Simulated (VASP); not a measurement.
# NaOs (I4mm) in VASP: single point with PBE

Aim: the single point of NaOs with PBE.

All numbers are computed with VASP 6.6.1; they aren't measurements. Logs are shortened: lines on timing, memory, paths and dates and some standing lists are left out, and cuts for length are marked.

**1. The cell of the first run**

The typed cell holds 2 atoms: a = 3.808 Å, b = 3.808 Å, c = 3.808 Å, α = 120.03°, β = 120.03°, γ = 89.94°.

The cell was generated, and may not be a known phase.

**2. Single point, PBE**

Contents of INCAR:

```
PREC = Accurate
ENCUT = 600
EDIFF = 1E-6
ISMEAR = 0
SIGMA = 0.2
LREAL = False
LASPH = True
NELM = 120
ALGO = Normal
ISIF = 2
LWAVE = False
LCHARG = False
GGA = PE
NBANDS = 14
GGA_COMPAT = False
```

Contents of KPOINTS:

```
regular mesh
0
Gamma
  8 8 8
```

Contents of POSCAR:

```
NaOs
1.0
   -1.9027816849      1.9027816849      2.6937526552
    1.9027816849     -1.9027816849      2.6937526552
    1.9027816849      1.9027816849     -2.6937526552
Na Os
1 1
Direct
   -0.0360550136     -0.0360550136      0.0000000000
    0.4640550136      0.4640550136      0.0000000000
```

Potentials or basis: VASP PAW PBE potentials, release 64 (Na_pv, Os).

The run is started by

```sh
cat potpaw_PBE.64/Na_pv/POTCAR potpaw_PBE.64/Os/POTCAR > POTCAR
mpirun -np 1 vasp_std > vasp.out
```

OUTCAR:

```text
PREC = Accurate
   ENCUT = 600
   EDIFF = 1E-6
   ISMEAR = 0
   LREAL = False
   LASPH = True
   NELM = 120
   ISIF = 2
   GGA = PE

 ion  position               nearest neighbor table
   1  0.964  0.964  0.000-   2 2.69   2 2.69   2 2.69   2 2.69   2 2.69   2 2.69
   2  0.464  0.464  0.000-   1 2.69   1 2.69   1 2.69   1 2.69   1 2.69   1 2.69

  LATTYP: Found a body centered tetragonal cell.
 ALAT       =     3.8055633698
 C/A-ratio  =     1.4156919191

  Lattice vectors:

 A1 = (  -1.9027816849,   1.9027816849,   2.6937526552)
 A2 = (   1.9027816849,  -1.9027816849,   2.6937526552)
 A3 = (   1.9027816849,   1.9027816849,  -2.6937526552)

Analysis of symmetry for initial positions (statically):
=====================================================================
 Subroutine PRICEL returns:
 Original cell was already a primitive cell.

 Routine SETGRP: Setting up the symmetry group for a
 body centered tetragonal supercell.

 Subroutine GETGRP returns: Found  8 space group operations
 (whereof  8 operations were pure point group operations)
 out of a pool of 16 trial point group operations.

The static configuration has the point symmetry C_4v.

Analysis of symmetry for dynamics (positions and initial velocities):
=====================================================================
 Subroutine PRICEL returns:
 Original cell was already a primitive cell.

 Routine SETGRP: Setting up the symmetry group for a
 body centered tetragonal supercell.

 Subroutine GETGRP returns: Found  8 space group operations
 (whereof  8 operations were pure point group operations)
 out of a pool of 16 trial point group operations.

The dynamic configuration has the point symmetry C_4v.

 Subroutine INISYM returns: Found  8 space group operations
 (whereof  8 operations are pure point group operations),
 and found     1 'primitive' translations

----------------------------------------------------------------------------------------

                                     Primitive cell

  volume of cell :      39.0118

  direct lattice vectors                    reciprocal lattice vectors
    -1.902781685  1.902781685  2.693752655     0.000000000  0.262773183  0.185614666
     1.902781685 -1.902781685  2.693752655     0.262773183  0.000000000  0.185614666
     1.902781685  1.902781685 -2.693752655     0.262773183  0.262773183  0.000000000

  length of vectors
     3.807552974  3.807552974  3.807552974     0.321718122  0.321718122  0.371617399

  position of ions in fractional coordinates (direct lattice)
     0.963944986  0.963944986  0.000000000
     0.464055014  0.464055014  0.000000000

  ion indices of the primitive-cell ions
   primitive index   ion index
                 1           1
                 2           2

----------------------------------------------------------------------------------------

 KPOINTS: regular mesh

Automatic generation of k-mesh.
 Grid dimensions read from file:
 generate k-points for:    8    8    8

 Generating k-lattice:

  Cartesian coordinates                     Fractional coordinates (reciprocal lattice)
     0.000000000  0.032846648  0.023201833     0.125000000  0.000000000  0.000000000
     0.032846648  0.000000000  0.023201833     0.000000000  0.125000000  0.000000000
     0.032846648  0.032846648  0.000000000     0.000000000  0.000000000  0.125000000

  Length of vectors
     0.040214765  0.040214765  0.046452175

  Shift w.r.t. Gamma in fractional coordinates (k-lattice)
     0.000000000  0.000000000  0.000000000

 Subroutine IBZKPT returns following result:
 ===========================================

 Found     59 irreducible k-points:

 Following reciprocal coordinates:
            Coordinates               Weight
  0.000000  0.000000  0.000000      1.000000
  0.125000  0.000000  0.000000      8.000000
  0.250000  0.000000  0.000000      8.000000
  0.375000  0.000000  0.000000      8.000000
  0.500000  0.000000  0.000000      4.000000
  0.125000  0.125000  0.000000      8.000000
[... 16 lines left out ...]
  0.250000  0.125000  0.125000     16.000000
  0.375000  0.125000  0.125000      8.000000
 [... further k-points ...]
   k-points           NKPTS =     59   k-points in BZ     NKDIM =     59   number of bands    NBANDS=     14
   number of dos      NEDOS =    301   number of ions     NIONS =      2
   total plane-waves  NPLWV =  27000
   dimension x,y,z NGX =    30 NGY =   30 NGZ =   30
   dimension x,y,z NGXF=    60 NGYF=   60 NGZF=   60
   ions per type =               1   1
   NGX,Y,Z   is equivalent  to a cutoff of  13.10, 13.10, 13.10 a.u.
   NGXF,Y,Z  is equivalent  to a cutoff of  26.20, 26.20, 26.20 a.u.
 SYSTEM =  unknown system
   PREC   = accura    normal or accurate (medium, high low for compatibility)
   ISTART =      0    job   : 0-new  1-cont  2-samecut
   ICHARG =      2    charge: 1-file 2-atom 10-const
   ISPIN  =      1    spin polarized calculation?
   LNONCOLLINEAR =      F non collinear calculations
   LSORBIT =      F    spin-orbit coupling
   LASPH  =      T    aspherical Exc in radial PAW
   ENCUT  =  600.0 eV  44.10 Ry    6.64 a.u.   7.60  7.60  7.60*2*pi/ulx,y,z
   NELM   =    120;   NELMIN=  2; NELMDL= -5     # of ELM steps
   EDIFF  = 0.1E-05   stopping-criterion for ELM
   LREAL  =      F    real-space projection
   EDIFFG = 0.1E-04   stopping-criterion for IOM
   NSW    =      0    number of steps for IOM
   IBRION =     -1    ionic relax: 0-MD 1-quasi-New 2-CG
   NFREE  =      0    steps in history (QN), initial steepest desc. (CG)
   ISIF   =      2    stress and relaxation
   ISYM   =      2    0-nonsym 1-usesym 2-fastsym
   POTIM  = 0.5000    time-step for ionic-motion
   TEBEG  =    0.0;   TEEND  =   0.0 temperature during run
   PSTRESS=    0.0 pullay stress
   NELECT =      15.0000    total number of electrons
   NUPDOWN=      -1.0000    fix difference up-down
   EMIN   =  10.00;   EMAX   =-10.00  energy-range for DOS
   EFERMI =   0.00;   METHOD = LEGACY
   ISMEAR =     0;   SIGMA  =   0.20  broadening in eV -4-tet -1-fermi 0-gaus
   EFERMI_NEDOS =   21; number of points for ismear=-14 and -15
   IALGO  =     38    algorithm
   IMIX   =      4    mixing-type and parameters
     AMIX     =   0.40;   BMIX     =  1.00
     AMIX_MAG =   1.60;   BMIX_MAG =  1.00
  volume/ion in A,a.u.               =      19.51       131.63
  Fermi-wavevector in a.u.,A,eV,Ry     =   1.190438  2.249601 19.281389  1.417142
  Thomas-Fermi vector in A             =   2.326522
   LORBIT       =      0    0 simple, 1 ext, 2 COOP (PROOUT), +10 PAW based schemes
   GGA     = PE    functional components
   LHFCALC =     F    Hartree Fock is set to
   AEXX    =    0.0000 exact exchange contribution
   IVDW    =     0    specifies the selected vdW correction
   LEPSILON=     F    determine dielectric tensor
   LRPA    =     F    only Hartree local field effects (RPA)
 non-spin polarized calculation
 Gauss-broadening in eV      SIGMA  =   0.20
  energy-cutoff  :      600.00
  volume of cell :       39.01
 maximum number of plane-waves:      1317
   NGX = 15   NGY = 15   NGZ = 15

 number of electron      14.9999996 magnetization

 Free energy of the ion-electron system (eV)
  ---------------------------------------------------
  ext. energy  EPLUGINS =         0.00000000
  ---------------------------------------------------
  free energy    TOTEN  =        -6.89878481 eV

  energy without entropy =       -6.82455754  energy(sigma->0) =       -6.86167118

 E-fermi :   2.6050     XC(G=0): -10.3411

 val. band max:        2.5261693463   @ k =  -0.3750   0.3750   0.0000
 cond. band min:       2.6084586156   @ k =   0.5000   0.5000   0.5000
 fundamental gap:      0.0822892693
 Fermi energy:         2.6050063684

 k-point     1 :       0.0000    0.0000    0.0000
  band No.  band energies     occupation
      1     -19.6771      2.00000
      2     -19.6771      2.00000
      3     -19.6763      2.00000
      4      -2.7108      2.00000
      5       1.6059      2.00000
      6       1.6110      2.00000
      7       1.6110      2.00000
      8       2.0724      1.99983
      9       2.0758      1.99982
     10      13.1955      0.00000
     11      14.1996      0.00000
     12      14.2013      0.00000
     13      14.2013      0.00000
     14      17.5065      0.00000

 k-point     2 :       0.1250    0.0000    0.0000
  band No.  band energies     occupation
      1     -19.6849      2.00000
      2     -19.6797      2.00000
      3     -19.6791      2.00000
      4      -2.4171      2.00000
      5       1.5366      2.00000
      6       1.6907      2.00000
      7       1.6941      2.00000
      8       2.0910      1.99972
      9       2.0939      1.99970
     10      12.0471      0.00000
     11      13.6268      0.00000
     12      13.8800      0.00000
     13      13.8828      0.00000
     14      17.4653      0.00000

 k-point     3 :       0.2500    0.0000    0.0000
  band No.  band energies     occupation
      1     -19.7042      2.00000
      2     -19.6858      2.00000
      3     -19.6853      2.00000
      4      -1.6050      2.00000
      5       1.4471      2.00000
      6       1.7554      2.00000
      7       1.7593      2.00000
      8       2.3039      1.96674
      9       2.3052      1.96601
     10       8.8787      0.00000
     11      12.9241      0.00000
     12      12.9327      0.00000
     13      14.1267      0.00000
     14      16.8142      0.00000
[... 324 lines left out ...]
 k-point    23 :       0.2500    0.1250    0.1250
  band No.  band energies     occupation
      1     -19.7184      2.00000
      2     -19.6953      2.00000
      3     -19.6929      2.00000
      4       0.0182      2.00000
      5       1.2593      2.00000
      6       1.5062      2.00000
      7       2.0800      1.99979
      8       2.6348      0.83307
      9       3.2045      0.00002
     10       6.1777      0.00000
     11       8.9237      0.00000
     12      10.9183      0.00000
     13      14.9042      0.00000
     14      16.5144      0.00000

 k-point    24 :       0.3750    0.1250    0.1250
  band No.  band energies     occupation
      1     -19.7203      2.00000
      2     -19.6988      2.00000
      3     -19.6950      2.00000
      4       0.3751      2.00000
      5       1.4208      2.00000
      6       1.6527      2.00000
      7       2.0377      1.99994
      8       2.8055      0.15638
      9       3.6849      0.00000
     10       4.7080      0.00000
     11       8.7573      0.00000
     12      10.3340      0.00000
     13      14.7842      0.00000
     14      16.8508      0.00000

 [... further k-points ...]

------------------------ aborting loop because EDIFF is reached ----------------------------------------

  FORCE on cell =-STRESS in cart. coord.  units (eV):
  Direction    XX          YY          ZZ          XY          YZ          ZX
  --------------------------------------------------------------------------------------
  -------------------------------------------------------------------------------------
  Total       -0.0508173     -0.0508173     -0.1041055      0.0000000     -0.0000000      0.0000000
  in kB       -2.0870179     -2.0870179     -4.2755154      0.0000000     -0.0000000      0.0000000
  external PRESSURE =      -2.8165171 kB  Pullay stress =       0.0000000 kB

 VOLUME and BASIS-vectors are now :
 -----------------------------------------------------------------------------
  energy-cutoff  :      600.00
  volume of cell :       39.01
      direct lattice vectors                 reciprocal lattice vectors
    -1.902781685  1.902781685  2.693752655     0.000000000  0.262773183  0.185614666
     1.902781685 -1.902781685  2.693752655     0.262773183  0.000000000  0.185614666
     1.902781685  1.902781685 -2.693752655     0.262773183  0.262773183  0.000000000

 POSITION                                       TOTAL-FORCE (eV/Angst)
 -----------------------------------------------------------------------------------
      0.00000      0.00000      5.19326         0.000000      0.000000      0.003616
      0.00000      0.00000      2.50010        -0.000000     -0.000000     -0.003616
 -----------------------------------------------------------------------------------
    total drift:                                0.000001      0.000001     -0.000382

  FREE ENERGIE OF THE ION-ELECTRON SYSTEM (eV)
  ---------------------------------------------------
  free  energy   TOTEN  =        -6.8987848149 eV

  energy  without entropy=       -6.8245575359  energy(sigma->0) =       -6.86167118
```

Wall time 37 s (1 thread of Intel Xeon 8481C, shared host); peak memory 0.19 GiB.

Results:

```yaml
Free_energy: -6.8988 eV
Pressure: -0.3 GPa
Largest_force: 0.004 eV/Å
Band_gap_on_the_k_mesh: zero (an odd number of electrons rules out a gap without spin polarisation)
```

Forces on the atoms (eV/Å):
```
Na   0.000  0.000  0.004
Os   0.000  0.000 -0.004
```

Stress tensor (GPa, compression positive):
```
-0.21  0.00  0.00
 0.00 -0.21  0.00
 0.00  0.00 -0.43
```

Caveat: spin-orbit coupling is left out, which moves the levels of the heavy elements.

The gap in the log of VASP goes by the Fermi energy; the results here count the filled bands.